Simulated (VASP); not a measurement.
# AlGa3N4 (R3m) in VASP: a series of runs, part 3 of 4

VASP 6.6.1.

## Step 4: Single point, LDA (11.28 Å³/atom)

This run uses another cell than the first one, of 11.28 Å³/atom.

File INCAR:

```
PREC = Accurate
ENCUT = 1330
EDIFF = 1E-6
ISMEAR = 0
SIGMA = 0.05
LREAL = False
LASPH = True
NELM = 120
ALGO = Normal
ISIF = 2
LWAVE = False
LCHARG = False
GGA = CA
NBANDS = 41
GGA_COMPAT = False
```

File KPOINTS:

```
Automatic mesh
0
Gamma
  6 6 6
```

File POSCAR:

```
AlGa3N4
1.0
    4.5018408414      0.2808374272      0.2808374272
    0.2808374272      4.5018408414      0.2808374272
    0.2808374272      0.2808374272      4.5018408414
Al Ga N
1 3 4
Direct
    0.0000000000      0.0000000000      0.0000000000
    0.5000000000      0.5000000000      0.0000000000
    0.5000000000      0.0000000000      0.5000000000
    0.0000000000      0.5000000000      0.5000000000
    0.7548078379      0.7548078379      0.2451921621
    0.7548078379      0.2451921621      0.7548078379
    0.2451921621      0.7548078379      0.7548078379
    0.2451921621      0.2451921621      0.2451921621
```

Potentials or basis: VASP PAW LDA potentials, release 64 (Al, Ga_d, N_h).

Started as:

```console
$ cat potpaw_LDA.64/Al/POTCAR potpaw_LDA.64/Ga_d/POTCAR potpaw_LDA.64/N_h/POTCAR > POTCAR
$ mpirun -np 1 vasp_std > vasp.out
```

OUTCAR:

```text
PREC = Accurate
   ENCUT = 1330
   EDIFF = 1E-6
   ISMEAR = 0
   LREAL = False
   LASPH = True
   NELM = 120
   ISIF = 2
   GGA = CA

 ion  position               nearest neighbor table
   1  0.000  0.000  0.000-   5 1.84   6 1.84   7 1.84   8 2.15   3 2.98   4 2.98   2 2.98   4 2.98
                             2 2.98   3 2.98
   2  0.500  0.500  0.000-   6 1.88   7 1.88   8 1.89   5 2.21   1 2.98   1 2.98
   3  0.500  0.000  0.500-   5 1.88   7 1.88   8 1.89   6 2.21   1 2.98   1 2.98
   4  0.000  0.500  0.500-   5 1.88   6 1.88   8 1.89   7 2.21   1 2.98   1 2.98
   5  0.755  0.755  0.245-   1 1.84   3 1.88   4 1.88   2 2.21
   6  0.755  0.245  0.755-   1 1.84   2 1.88   4 1.88   3 2.21
   7  0.245  0.755  0.755-   1 1.84   2 1.88   3 1.88   4 2.21
   8  0.245  0.245  0.245-   2 1.89   3 1.89   4 1.89   1 2.15

  LATTYP: Found a trigonal (rhomboedric) cell.
 ALAT       =     4.5193263085
 COS(alpha) =     0.1276635746

  Lattice vectors:

 A1 = (   4.5018408414,   0.2808374272,   0.2808374272)
 A2 = (   0.2808374272,   4.5018408414,   0.2808374272)
 A3 = (   0.2808374272,   0.2808374272,   4.5018408414)

Analysis of symmetry for initial positions (statically):
=====================================================================
 Subroutine PRICEL returns:
 Original cell was already a primitive cell.

 Routine SETGRP: Setting up the symmetry group for a
 trigonal (rhombohedral) supercell.

 Subroutine GETGRP returns: Found  6 space group operations
 (whereof  6 operations were pure point group operations)
 out of a pool of 12 trial point group operations.

The static configuration has the point symmetry C_3v.

Analysis of symmetry for dynamics (positions and initial velocities):
=====================================================================
 Subroutine PRICEL returns:
 Original cell was already a primitive cell.

 Routine SETGRP: Setting up the symmetry group for a
 trigonal (rhombohedral) supercell.

 Subroutine GETGRP returns: Found  6 space group operations
 (whereof  6 operations were pure point group operations)
 out of a pool of 12 trial point group operations.

The dynamic configuration has the point symmetry C_3v.

 Subroutine INISYM returns: Found  6 space group operations
 (whereof  6 operations are pure point group operations),
 and found     1 'primitive' translations

----------------------------------------------------------------------------------------

                                     Primitive cell

  volume of cell :      90.2160

  direct lattice vectors                    reciprocal lattice vectors
     4.501840841  0.280837427  0.280837427     0.223770742 -0.013139751 -0.013139751
     0.280837427  4.501840841  0.280837427    -0.013139751  0.223770742 -0.013139751
     0.280837427  0.280837427  4.501840841    -0.013139751 -0.013139751  0.223770742

  length of vectors
     4.519326308  4.519326308  4.519326308     0.224540979  0.224540979  0.224540979

  position of ions in fractional coordinates (direct lattice)
     0.000000000  0.000000000  0.000000000
     0.500000000  0.500000000  0.000000000
     0.500000000  1.000000000  0.500000000
     1.000000000  0.500000000  0.500000000
     0.754807838  0.754807838  0.245192162
[... 48 lines left out ...]
  0.333333  0.166667 -0.000000     12.000000
[... 16 lines left out ...]
  0.500000  0.500000  0.166667      6.000000
 -0.333333  0.500000  0.166667     12.000000
 [... further k-points ...]
   k-points           NKPTS =     32   k-points in BZ     NKDIM =     32   number of bands    NBANDS=     41
   number of dos      NEDOS =    301   number of ions     NIONS =      8
   total plane-waves  NPLWV = 157464
   dimension x,y,z NGX =    54 NGY =   54 NGZ =   54
   dimension x,y,z NGXF=   108 NGYF=  108 NGZF=  108
   ions per type =               1   3   4
   NGX,Y,Z   is equivalent  to a cutoff of  19.86, 19.86, 19.86 a.u.
   NGXF,Y,Z  is equivalent  to a cutoff of  39.73, 39.73, 39.73 a.u.
 SYSTEM =  unknown system
   PREC   = accura    normal or accurate (medium, high low for compatibility)
   ISTART =      0    job   : 0-new  1-cont  2-samecut
   ICHARG =      2    charge: 1-file 2-atom 10-const
   ISPIN  =      1    spin polarized calculation?
   LNONCOLLINEAR =      F non collinear calculations
   LSORBIT =      F    spin-orbit coupling
   LASPH  =      T    aspherical Exc in radial PAW
   ENCUT  = 1330.0 eV  97.75 Ry    9.89 a.u.  13.44 13.44 13.44*2*pi/ulx,y,z
   NELM   =    120;   NELMIN=  2; NELMDL= -5     # of ELM steps
   EDIFF  = 0.1E-05   stopping-criterion for ELM
   LREAL  =      F    real-space projection
   EDIFFG = 0.1E-04   stopping-criterion for IOM
   NSW    =      0    number of steps for IOM
   IBRION =     -1    ionic relax: 0-MD 1-quasi-New 2-CG
   NFREE  =      0    steps in history (QN), initial steepest desc. (CG)
   ISIF   =      2    stress and relaxation
   ISYM   =      2    0-nonsym 1-usesym 2-fastsym
   POTIM  = 0.5000    time-step for ionic-motion
   TEBEG  =    0.0;   TEEND  =   0.0 temperature during run
   PSTRESS=    0.0 pullay stress
   NELECT =      62.0000    total number of electrons
   NUPDOWN=      -1.0000    fix difference up-down
   EMIN   =  10.00;   EMAX   =-10.00  energy-range for DOS
   EFERMI =   0.00;   METHOD = LEGACY
   ISMEAR =     0;   SIGMA  =   0.05  broadening in eV -4-tet -1-fermi 0-gaus
   EFERMI_NEDOS =   21; number of points for ismear=-14 and -15
   IALGO  =     38    algorithm
   IMIX   =      4    mixing-type and parameters
     AMIX     =   0.40;   BMIX     =  1.00
     AMIX_MAG =   1.60;   BMIX_MAG =  1.00
  volume/ion in A,a.u.               =      11.28        76.10
  Fermi-wavevector in a.u.,A,eV,Ry     =   1.444700  2.730086 28.397492  2.087157
  Thomas-Fermi vector in A             =   2.562965
   LORBIT       =      0    0 simple, 1 ext, 2 COOP (PROOUT), +10 PAW based schemes
   GGA     = CA    functional components
   LHFCALC =     F    Hartree Fock is set to
   AEXX    =    0.0000 exact exchange contribution
   IVDW    =     0    specifies the selected vdW correction
   LEPSILON=     F    determine dielectric tensor
   LRPA    =     F    only Hartree local field effects (RPA)
 non-spin polarized calculation
 Gauss-broadening in eV      SIGMA  =   0.05
  energy-cutoff  :     1330.00
  volume of cell :       90.22
 maximum number of plane-waves:      9963
 NGX is ok and might be reduce to    54

 number of electron      62.0000005 magnetization

 Free energy of the ion-electron system (eV)
  ---------------------------------------------------
  ext. energy  EPLUGINS =         0.00000000
  ---------------------------------------------------
  free energy    TOTEN  =       -56.01442779 eV

  energy without entropy =      -56.01442779  energy(sigma->0) =      -56.01442779

 E-fermi :   5.9387     XC(G=0): -11.8805

 val. band max:        5.7326641023   @ k =   0.0000   0.0000   0.0000
 cond. band min:       6.7183556791   @ k =   0.0000   0.0000   0.0000
 fundamental gap:      0.9856915768
 Fermi energy:         5.9386963132

 k-point     1 :       0.0000    0.0000    0.0000
  band No.  band energies     occupation
      1     -10.2499      2.00000
      2      -9.2779      2.00000
      3      -9.0814      2.00000
      4      -9.0814      2.00000
      5      -7.9827      2.00000
      6      -7.9575      2.00000
[... 1045 lines left out ...]
     40      15.2524      0.00000
     41      15.4108      0.00000

 [... further k-points ...]

------------------------ aborting loop because EDIFF is reached ----------------------------------------

  FORCE on cell =-STRESS in cart. coord.  units (eV):
  Direction    XX          YY          ZZ          XY          YZ          ZX
  --------------------------------------------------------------------------------------
  -------------------------------------------------------------------------------------
  Total        0.7491439      0.7491439      0.7491439    -11.1553716    -11.1553716    -11.1553716
  in kB       13.3043064     13.3043064     13.3043064   -198.1121259   -198.1121259   -198.1121259
  external PRESSURE =      13.3043064 kB  Pullay stress =       0.0000000 kB

 VOLUME and BASIS-vectors are now :
 -----------------------------------------------------------------------------
  energy-cutoff  :     1330.00
  volume of cell :       90.22
      direct lattice vectors                 reciprocal lattice vectors
     4.501840841  0.280837427  0.280837427     0.223770742 -0.013139751 -0.013139751
     0.280837427  4.501840841  0.280837427    -0.013139751  0.223770742 -0.013139751
     0.280837427  0.280837427  4.501840841    -0.013139751 -0.013139751  0.223770742

 POSITION                                       TOTAL-FORCE (eV/Angst)
 -----------------------------------------------------------------------------------
      0.00000      0.00000      0.00000         0.271565      0.271565      0.271565
      2.39134      2.39134      0.28084         0.246302      0.246302      0.261344
      2.39134      0.28084      2.39134         0.246302      0.261344      0.246302
      0.28084      2.39134      2.39134         0.261344      0.246302      0.246302
      3.67886      3.67886      1.52777        -0.208241     -0.208241     -0.220204
      3.67886      1.52777      3.67886        -0.208241     -0.220204     -0.208241
      1.52777      3.67886      3.67886        -0.220204     -0.208241     -0.208241
      1.24153      1.24153      1.24153        -0.388826     -0.388826     -0.388826
 -----------------------------------------------------------------------------------
    total drift:                               -0.000632     -0.000632     -0.000632

  FREE ENERGIE OF THE ION-ELECTRON SYSTEM (eV)
  ---------------------------------------------------
  free  energy   TOTEN  =       -56.0144277925 eV

  energy  without entropy=      -56.0144277925  energy(sigma->0) =      -56.01442779
```

Run time: 7.3 min. Hardware: 1 thread of Intel Xeon Platinum 8488C (Sapphire Rapids), shared host; peak memory 0.57 GiB.

Results:

```
Free energy            : -56.0144 eV
Pressure               : 1.3 GPa
Largest force          : 0.673 eV/Å
Band gap on the k mesh : 0.99 eV
```

Forces in eV/Å, atoms in the order of the input:
```
Al   0.272  0.272  0.272
Ga   0.246  0.246  0.261
Ga   0.246  0.261  0.246
Ga   0.261  0.246  0.246
N   -0.208 -0.208 -0.220
N   -0.208 -0.220 -0.208
N   -0.220 -0.208 -0.208
N   -0.389 -0.389 -0.389
```

Stress tensor (GPa, compression positive):
```
  1.33 -19.81 -19.81
-19.81   1.33 -19.81
-19.81 -19.81   1.33
```

Levels at points of the mesh, in eV from the valence-band top:
| k point | band 27 | band 28 | band 29 | band 30 | band 31 | band 32 | band 33 | band 34 | band 35 | band 36 |
| --- | --- | --- | --- | --- | --- | --- | --- | --- | --- | --- |
| (0.00, 0.00, 0.00) | -2.07 | -2.05 | -1.06 | 0.00 | 0.00 | 0.99 | 2.57 | 2.57 | 2.86 | 6.57 |
| (0.50, 0.00, 0.00) | -3.17 | -2.34 | -2.12 | -1.23 | -0.93 | 3.77 | 3.84 | 5.19 | 5.50 | 7.59 |
| (0.50, 0.50, 0.00) | -3.20 | -1.47 | -1.42 | -0.92 | -0.69 | 4.97 | 5.18 | 5.57 | 6.44 | 6.83 |
| (0.50, 0.50, 0.50) | -1.25 | -1.25 | -1.08 | -0.34 | -0.34 | 3.66 | 3.66 | 4.45 | 6.37 | 7.66 |

(Part 3 of 4 ends here.)
